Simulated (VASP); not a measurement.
Wanted: the native input for a VASP 6.6.1 run.

| Quantity | Value |
| --- | --- |
| Task | single point |
| Functional | PBE0 |
| Potentials or basis | VASP PAW PBE potentials, release 64 (Al, Ga_d, P) |
| Cutoff | 520 eV |
| k mesh | 4 × 2 × 2 |
| Occupations | gaussian, width 0.01 eV |
| Spin | no spin polarisation |
| Dipole correction | no |
| Grid for exact exchange (PRECFOCK) | Fast |
| Further INCAR settings | ALGO = Normal; EDIFF = 1e-06; NBANDS = 41 |
| Share of exact exchange | 0.25 |

Crystal: AlGa3P4.

```
Al Ga P
1.0
     3.86230    0.00000    0.00000
     0.00000    3.86027    5.45510
     0.00000   -3.86027    5.45510
Al Ga P
1 3 4
Direct
  0.00000 0.00029 0.00029
  0.50000 0.00018 0.49984
  0.50000 0.49984 0.00018
  0.00000 0.49981 0.49981
  0.50000 0.12496 0.12496
  0.00000 0.12489 0.62508
  0.00000 0.62508 0.12489
  0.50000 0.62494 0.62494
```

One way to write it, as run:

POSCAR

```
AlGa3P4
1.0
    3.8623011466      0.0000000000      0.0000000000
    0.0000000000      3.8602667488      5.4550963236
    0.0000000000     -3.8602667488      5.4550963236
Al Ga P
1 3 4
Direct
    0.0000000000      0.0002908353      0.0002908353
    0.5000000000      0.0001822134      0.4998444590
    0.5000000000      0.4998444590      0.0001822134
    0.0000000000      0.4998093650      0.4998093650
    0.5000000000      0.1249603743      0.1249603743
    0.0000000000      0.1248942270      0.6250830397
    0.0000000000      0.6250830397      0.1248942270
    0.5000000000      0.6249354861      0.6249354861
```

INCAR.step1

```
SYSTEM = AlGa3P4
PREC     = Accurate       ! precision mode
ENCUT    = 520            ! plane-wave cutoff, eV
EDIFF    = 1E-5           ! SCF threshold, eV
ISMEAR   = 0              ! smearing method
SIGMA    = 0.01           ! smearing width, eV
LREAL    = .False.        ! projectors in reciprocal space
LASPH    = .True.         ! aspherical terms in the spheres
NELM     = 100            ! most SCF steps
ALGO     = Normal         ! electronic algorithm
ISIF     = 2              ! what is computed and relaxed
LWAVE    = .True.         ! write WAVECAR
LCHARG   = .False.        ! write CHGCAR
NBANDS   = 41             ! bands
GGA      = PE             ! functional
KPAR     = 4
```

INCAR.step2

```
SYSTEM = AlGa3P4
PREC     = Accurate       ! precision mode
ENCUT    = 520            ! plane-wave cutoff, eV
EDIFF    = 1E-6           ! SCF threshold, eV
ISMEAR   = 0              ! smearing method
SIGMA    = 0.01           ! smearing width, eV
LREAL    = .False.        ! projectors in reciprocal space
LASPH    = .True.         ! aspherical terms in the spheres
NELM     = 100            ! most SCF steps
ALGO     = Normal         ! electronic algorithm
ISIF     = 2              ! what is computed and relaxed
LWAVE    = .False.        ! write WAVECAR
LCHARG   = .False.        ! write CHGCAR
GGA      = PE             ! functional
LHFCALC  = .True.         ! exact exchange
AEXX     = 0.25           ! exact-exchange fraction
PRECFOCK = Fast         
NBANDS   = 41             ! bands
ISTART   = 1            
KPAR     = 4
```

KPOINTS

```
regular mesh
0
Gamma
  4 2 2
  0 0 0
```

Potentials or basis: VASP PAW PBE potentials, release 64 (Al, Ga_d, P).

Run with:

```sh
$ cat potpaw_PBE.64/Al/POTCAR potpaw_PBE.64/Ga_d/POTCAR potpaw_PBE.64/P/POTCAR > POTCAR
$ cp INCAR.step1 INCAR
$ mpirun -np 4 vasp_std > vasp.out
$ cp INCAR.step2 INCAR
$ mpirun -np 4 vasp_std > vasp.out
```

It gave:

| Property | Result |
| --- | --- |
| Pressure | 0.0 GPa |
| Largest force | 0.063 eV/Å |
| Band gap on the k mesh | 2.99 eV (least direct gap 3.03 eV) |

Caveat: the k points lie up to 0.50 Å⁻¹ apart; the PAW data sets were made with another functional, which shifts forces and pressure a little.

Wall time 13 min on 4 MPI ranks on Oxide Virtual Turin-like Processor, with other jobs on the host, peak memory 0.29 GiB a rank.
